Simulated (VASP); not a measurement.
# Cr2CuO6 (C2) in VASP: single point with r2SCAN

Aim: the single point of Cr2CuO6 with r2SCAN.

Program: VASP 6.6.1. These are calculated values, not measurements. Logs are shortened: lines on timing, memory, paths and dates and some standing lists are left out, and cuts for length are marked.

## Step 1: The cell of the first run

Symmetry: C2, No. 5, monoclinic system. The conventional cell has a = 9.055 Å, b = 3.455 Å, c = 6.441 Å, α = 90.00°, β = 111.55°, γ = 90.00°. Within 2.2 Å of O (site symmetry 1) lie 1 Cr at 1.65 Å and 1 Cu at 1.95 Å. Within 2.4 Å of O (site symmetry 1) lie 3 Cr at 1.79 to 2.06 Å and 2 O at 2.35 Å. Within 2.2 Å of O (site symmetry 1) lie 1 Cr at 1.67 Å and 1 Cu at 2.02 Å. Within 2.6 Å of Cu (site symmetry 2) lie 6 O at 1.95 to 2.30 Å. Within 2.2 Å of Cr (site symmetry 1) lie 5 O at 1.65 to 2.06 Å.

## Step 2: Single point, r2SCAN

POSCAR reads:

```
Cr2CuO6
1.0
    0.0000000000      3.4546596200      0.0000000000
    4.5275041800     -1.7273293100      0.0000000000
    2.3658636500      0.0000000000     -5.9907480200
O Cu Cr
6 1 2
Direct
    0.9950000000      0.9400000000      0.7160000000
    0.0550000000      0.0600000000      0.2840000000
    0.7030000000      0.3840000000      0.4320000000
    0.3190000000      0.6160000000      0.5680000000
    0.7030000000      0.3040000000      0.8910000000
    0.3990000000      0.6960000000      0.1090000000
    0.0000000000      0.0000000000      0.0000000000
    0.8260000000      0.6180000000      0.6530000000
    0.2080000000      0.3820000000      0.3470000000
```

INCAR.step1 reads:

```
PREC     = Accurate       # precision mode
ENCUT    = 520            # plane-wave cutoff, eV
ISMEAR   = -1             # smearing method
SIGMA    = 0.0697         # smearing width, eV
LREAL    = F              # projectors in reciprocal space
LASPH    = T              # aspherical terms in the spheres
NELM     = 100            # most SCF steps
NBANDS   = 46             # bands
GGA      = PE             # functional
ALGO     = Normal         # electronic algorithm
EDIFF    = 1E-4           # SCF threshold, eV
LWAVE    = T              # write WAVECAR
LCHARG   = F              # write CHGCAR
```

INCAR.step2 reads:

```
PREC     = Accurate       # precision mode
ENCUT    = 520            # plane-wave cutoff, eV
EDIFF    = 1E-6           # SCF threshold, eV
ISMEAR   = -1             # smearing method
SIGMA    = 0.0697         # smearing width, eV
LREAL    = F              # projectors in reciprocal space
LASPH    = T              # aspherical terms in the spheres
NELM     = 100            # most SCF steps
ALGO     = Normal         # electronic algorithm
ISIF     = 2              # what is computed and relaxed
LWAVE    = F              # write WAVECAR
LCHARG   = F              # write CHGCAR
METAGGA  = R2SCAN         # meta-GGA
LMIXTAU  = T            
NBANDS   = 46             # bands
ISTART   = 1
```

KPOINTS reads:

```
regular mesh
0
Gamma
  6 6 4
```

Potentials or basis: VASP PAW PBE potentials, release 64 (O, Cu, Cr_pv).

Run with:

```
> cat potpaw_PBE.64/O/POTCAR potpaw_PBE.64/Cu/POTCAR potpaw_PBE.64/Cr_pv/POTCAR > POTCAR
> cp INCAR.step1 INCAR
> mpirun -np 1 vasp_std > vasp.out
> cp INCAR.step2 INCAR
> mpirun -np 1 vasp_std > vasp.out
```

OUTCAR:

```text
PREC = Accurate
   ENCUT = 520
   EDIFF = 1E-6
   ISMEAR = -1
   LREAL = F
   LASPH = T
   NELM = 100
   ISIF = 2
   METAGGA = R2SCAN
   ISTART = 1

 ion  position               nearest neighbor table
   1  0.995  0.940  0.716-   8 1.65   7 1.95   9 2.48
   2  0.055  0.060  0.284-   9 1.65   7 1.95   8 2.48
   3  0.703  0.384  0.432-   9 1.79   9 1.83   8 2.06
   4  0.319  0.616  0.568-   8 1.79   8 1.83   9 2.06
   5  0.703  0.304  0.891-   8 1.67   7 2.02   7 2.30
   6  0.399  0.696  0.109-   9 1.67   7 2.02   7 2.30
   7  0.000  0.000  0.000-   1 1.95   2 1.95   5 2.02   6 2.02   6 2.30   5 2.30
   8  0.826  0.618  0.653-   1 1.65   5 1.67   4 1.79   4 1.83   3 2.06   2 2.48   9 3.09   9 3.09

   9  0.208  0.382  0.347-   2 1.65   6 1.67   3 1.79   3 1.83   4 2.06   1 2.48   8 3.09   8 3.09

  LATTYP: Found a base centered monoclinic cell.
 ALAT       =     9.0550083600
 B/A-ratio  =     0.3815192082
 C/A-ratio  =     0.7113181273
 COS(beta)  =    -0.3673135755

  Lattice vectors:

 A1 = (  -4.5275041800,  -1.7273303100,   0.0000000000)
 A2 = (  -4.5275041800,   1.7273293100,   0.0000000000)
 A3 = (   2.3658636500,   0.0000000000,  -5.9907480200)

Analysis of symmetry for initial positions (statically):
=====================================================================
 Subroutine PRICEL returns:
 Original cell was already a primitive cell.

 Routine SETGRP: Setting up the symmetry group for a
 base centered monoclinic supercell.

 Subroutine GETGRP returns: Found  2 space group operations
 (whereof  2 operations were pure point group operations)
 out of a pool of  4 trial point group operations.

The static configuration has the point symmetry C_2 .

Analysis of symmetry for dynamics (positions and initial velocities):
=====================================================================
 Subroutine PRICEL returns:
 Original cell was already a primitive cell.

 Routine SETGRP: Setting up the symmetry group for a
 base centered monoclinic supercell.

 Subroutine GETGRP returns: Found  2 space group operations
 (whereof  2 operations were pure point group operations)
 out of a pool of  4 trial point group operations.

The dynamic configuration has the point symmetry C_2 .

 Subroutine INISYM returns: Found  2 space group operations
 (whereof  2 operations are pure point group operations),
 and found     1 'primitive' translations

----------------------------------------------------------------------------------------

                                     Primitive cell

  volume of cell :      93.7012

  direct lattice vectors                    reciprocal lattice vectors
     0.000000000  3.454659620  0.000000000     0.110436089  0.289464118  0.043613373
     4.527504180 -1.727329310  0.000000000     0.220872242  0.000000000  0.087226772
     2.365863650  0.000000000 -5.990748020     0.000000000  0.000000000 -0.166924063

  length of vectors
     3.454659620  4.845818883  6.440991589     0.312870152  0.237472224  0.166924063

  position of ions in fractional coordinates (direct lattice)
     0.995000000  0.940000000  0.716000000
     0.055000000  0.060000000  0.284000000
     0.703000000  0.384000000  0.432000000
     0.319000000  0.616000000  0.568000000
     0.703000000  0.304000000  0.891000000
     0.399000000  0.696000000  0.109000000
     0.000000000  0.000000000  0.000000000
     0.826000000  0.618000000  0.653000000
     0.208000000  0.382000000  0.347000000

  ion indices of the primitive-cell ions
   primitive index   ion index
                 1           1
                 2           2
                 3           3
                 4           4
                 5           5
                 6           6
                 7           7
                 8           8
                 9           9

----------------------------------------------------------------------------------------

 KPOINTS: regular mesh

Automatic generation of k-mesh.
 Grid dimensions read from file:
 generate k-points for:    6    6    4

 Generating k-lattice:

  Cartesian coordinates                     Fractional coordinates (reciprocal lattice)
     0.018406015  0.048244020  0.007268896     0.166666667  0.000000000  0.000000000
     0.036812040  0.000000000  0.014537795     0.000000000  0.166666667  0.000000000
     0.000000000  0.000000000 -0.041731016     0.000000000  0.000000000  0.250000000

  Length of vectors
     0.052145025  0.039578704  0.041731016

  Shift w.r.t. Gamma in fractional coordinates (k-lattice)
     0.000000000  0.000000000  0.000000000

 Subroutine IBZKPT returns following result:
 ===========================================

 Found     47 irreducible k-points:

 Following reciprocal coordinates:
            Coordinates               Weight
  0.000000  0.000000  0.000000      1.000000
  0.166667  0.000000  0.000000      4.000000
  0.333333  0.000000  0.000000      4.000000
  0.500000  0.000000  0.000000      2.000000
  0.000000  0.166667 -0.000000      2.000000
  0.166667  0.166667 -0.000000      4.000000
[... 16 lines left out ...]
  0.500000  0.166667  0.250000      4.000000
 -0.333333  0.166667  0.250000      4.000000
 [... further k-points ...]
   k-points           NKPTS =     47   k-points in BZ     NKDIM =     47   number of bands    NBANDS=     46
   number of dos      NEDOS =    301   number of ions     NIONS =      9
   total plane-waves  NPLWV =  48384
   dimension x,y,z NGX =    28 NGY =   36 NGZ =   48
   dimension x,y,z NGXF=    56 NGYF=   72 NGZF=   96
   ions per type =               6   1   2
   NGX,Y,Z   is equivalent  to a cutoff of  13.47, 12.35, 12.39 a.u.
   NGXF,Y,Z  is equivalent  to a cutoff of  26.95, 24.70, 24.78 a.u.
 SYSTEM =  unknown system
   PREC   = accura    normal or accurate (medium, high low for compatibility)
   ISTART =      1    job   : 0-new  1-cont  2-samecut
   ICHARG =      0    charge: 1-file 2-atom 10-const
   ISPIN  =      1    spin polarized calculation?
   LNONCOLLINEAR =      F non collinear calculations
   LSORBIT =      F    spin-orbit coupling
   LASPH  =      T    aspherical Exc in radial PAW
   ENCUT  =  520.0 eV  38.22 Ry    6.18 a.u.   6.42  9.01 11.98*2*pi/ulx,y,z
   NELM   =    100;   NELMIN=  2; NELMDL=  0     # of ELM steps
   EDIFF  = 0.1E-05   stopping-criterion for ELM
   LREAL  =      F    real-space projection
   EDIFFG = 0.1E-04   stopping-criterion for IOM
   NSW    =      0    number of steps for IOM
   IBRION =     -1    ionic relax: 0-MD 1-quasi-New 2-CG
   NFREE  =      0    steps in history (QN), initial steepest desc. (CG)
   ISIF   =      2    stress and relaxation
   ISYM   =      2    0-nonsym 1-usesym 2-fastsym
   POTIM  = 0.5000    time-step for ionic-motion
   TEBEG  =    0.0;   TEEND  =   0.0 temperature during run
   PSTRESS=    0.0 pullay stress
   NELECT =      71.0000    total number of electrons
   NUPDOWN=      -1.0000    fix difference up-down
   EMIN   =  10.00;   EMAX   =-10.00  energy-range for DOS
   EFERMI =   0.00;   METHOD = LEGACY
   ISMEAR =    -1;   SIGMA  =   0.07  broadening in eV -4-tet -1-fermi 0-gaus
   EFERMI_NEDOS =   21; number of points for ismear=-14 and -15
   IALGO  =     38    algorithm
   IMIX   =      4    mixing-type and parameters
     AMIX     =   0.40;   BMIX     =  1.00
     AMIX_MAG =   1.60;   BMIX_MAG =  1.00
  volume/ion in A,a.u.               =      10.41        70.26
  Fermi-wavevector in a.u.,A,eV,Ry     =   1.492494  2.820404 30.307494  2.227538
  Thomas-Fermi vector in A             =   2.605015
   LORBIT       =      0    0 simple, 1 ext, 2 COOP (PROOUT), +10 PAW based schemes
   METAGGA = R2SCAN    functional components
   LHFCALC =     F    Hartree Fock is set to
   AEXX    =    0.0000 exact exchange contribution
   IVDW    =     0    specifies the selected vdW correction
   LEPSILON=     F    determine dielectric tensor
   LRPA    =     F    only Hartree local field effects (RPA)
 non-spin polarized calculation
  energy-cutoff  :      520.00
  volume of cell :       93.70
 maximum number of plane-waves:      2556
 NGX is ok and might be reduce to    28
   NGX = 13   NGY = 17   NGZ = 23

 number of electron      71.0000008 magnetization

 Free energy of the ion-electron system (eV)
  ---------------------------------------------------
  ext. energy  EPLUGINS =         0.00000000
  ---------------------------------------------------
  free energy    TOTEN  =       -90.49755731 eV

  energy without entropy =      -90.39935780  energy(sigma->0) =      -90.44845756

 E-fermi :   4.5816     XC(G=0): -11.9354

 val. band max:        4.5768316699   @ k =   0.3333   0.3333   0.2500
 cond. band min:       4.5906299914   @ k =   0.5000   0.1667   0.5000
 fundamental gap:      0.0137983215
 Fermi energy:         4.5816260874

 k-point     1 :       0.0000    0.0000    0.0000
  band No.  band energies     occupation
      1     -42.4065      2.00000
      2     -42.3747      2.00000
      3     -42.1589      2.00000
      4     -42.1228      2.00000
      5     -42.0682      2.00000
      6     -42.0528      2.00000
[... 38 lines left out ...]
     45       6.9690      0.00000
     46       7.6420      0.00000

 k-point     2 :       0.1667    0.0000    0.0000
  band No.  band energies     occupation
      1     -42.4047      2.00000
      2     -42.3758      2.00000
      3     -42.1582      2.00000
      4     -42.1282      2.00000
      5     -42.0754      2.00000
      6     -42.0632      2.00000
[... 38 lines left out ...]
     45       7.2284      0.00000
     46       7.6967      0.00000

 k-point     3 :       0.3333    0.0000    0.0000
  band No.  band energies     occupation
      1     -42.4005      2.00000
      2     -42.3786      2.00000
      3     -42.1575      2.00000
      4     -42.1426      2.00000
      5     -42.0870      2.00000
      6     -42.0822      2.00000
[... 38 lines left out ...]
     45       7.4729      0.00000
     46       7.7925      0.00000

 k-point     4 :       0.5000    0.0000    0.0000
  band No.  band energies     occupation
      1     -42.3978      2.00000
      2     -42.3807      2.00000
      3     -42.1549      2.00000
      4     -42.1543      2.00000
      5     -42.0919      2.00000
      6     -42.0902      2.00000
[... 920 lines left out ...]
     45       7.5383      0.00000
     46       7.8465      0.00000

 k-point    23 :       0.5000    0.1667    0.2500
  band No.  band energies     occupation
      1     -42.3978      2.00000
      2     -42.3807      2.00000
      3     -42.1549      2.00000
      4     -42.1545      2.00000
      5     -42.0916      2.00000
      6     -42.0904      2.00000
[... 38 lines left out ...]
     45       7.7513      0.00000
     46       8.0085      0.00000

 k-point    24 :      -0.3333    0.1667    0.2500
  band No.  band energies     occupation
      1     -42.4017      2.00000
      2     -42.3770      2.00000
      3     -42.1575      2.00000
      4     -42.1427      2.00000
      5     -42.0867      2.00000
      6     -42.0826      2.00000
[... 38 lines left out ...]
     45       7.4970      0.00000
     46       7.6328      0.00000

 [... further k-points ...]
[... 5 lines left out ...]
  --------------------------------------------------------------------------------------
  -------------------------------------------------------------------------------------
  Total        0.4940101      2.0843739     -0.5129528      0.0000000     -0.0000001     -0.8431977
  in kB        8.4469748     35.6402747     -8.7708731      0.0000003     -0.0000020    -14.4176612
  external PRESSURE =      11.7721255 kB  Pullay stress =       0.0000000 kB

 VOLUME and BASIS-vectors are now :
 -----------------------------------------------------------------------------
  energy-cutoff  :      520.00
  volume of cell :       93.70
      direct lattice vectors                 reciprocal lattice vectors
     0.000000000  3.454659620  0.000000000     0.110436089  0.289464118  0.043613373
     4.527504180 -1.727329310  0.000000000     0.220872242  0.000000000  0.087226772
     2.365863650  0.000000000 -5.990748020     0.000000000  0.000000000 -0.166924063

 POSITION                                       TOTAL-FORCE (eV/Angst)
 -----------------------------------------------------------------------------------
      5.94981      1.81370     -4.28938         0.029767     -0.068051     -0.150587
      0.94356      0.08637     -1.70137        -0.029767     -0.068051      0.150587
      2.76061      1.76533     -2.58800         0.352861      0.666446     -0.459333
      4.13275      0.03800     -3.40274        -0.352861      0.666446      0.459333
      3.48435      1.90352     -5.33776         0.524598     -0.850270      0.629097
      3.40902      0.17619     -0.65299        -0.524598     -0.850271     -0.629097
      0.00000      0.00000      0.00000         0.000000      0.467049      0.000000
      4.34291      1.78606     -3.91196        -0.246425      0.018351     -0.861776
      2.55046      0.05873     -2.07879         0.246425      0.018351      0.861776
 -----------------------------------------------------------------------------------
    total drift:                                0.000918     -0.005258      0.000383

  FREE ENERGIE OF THE ION-ELECTRON SYSTEM (eV)
  ---------------------------------------------------
  free  energy   TOTEN  =       -90.4975573091 eV

  energy  without entropy=      -90.3993578029  energy(sigma->0) =      -90.44845756
```

It took 12 min on 1 thread of Intel Xeon 6975P-C (Granite Rapids), shared host; peak memory 0.33 GiB.

What came out:

| Item | Value |
| --- | --- |
| Free energy | -90.4976 eV |
| Pressure | 1.2 GPa |
| Largest force | 1.181 eV/Å |
| Band gap on the k mesh | zero (an odd number of electrons rules out a gap without spin polarisation) |

Forces on the atoms (eV/Å):
```
O    0.030 -0.068 -0.151
O   -0.030 -0.068  0.151
O    0.353  0.666 -0.459
O   -0.353  0.666  0.459
O    0.525 -0.850  0.629
O   -0.525 -0.850 -0.629
Cu   0.000  0.467  0.000
Cr  -0.246  0.018 -0.862
Cr   0.246  0.018  0.862
```

Caveat: the PAW data sets were made with another functional, which shifts forces and pressure a little; an odd number of electrons without spin polarisation forces a metal; a magnetic or distorted state may lie lower; the run has no spin polarisation; semilocal functionals often make such compounds metallic where correlation or magnetic order opens a gap, which also shifts bond lengths. Spin polarisation is off, so any magnetic state and its effect on volume and gap are missing.
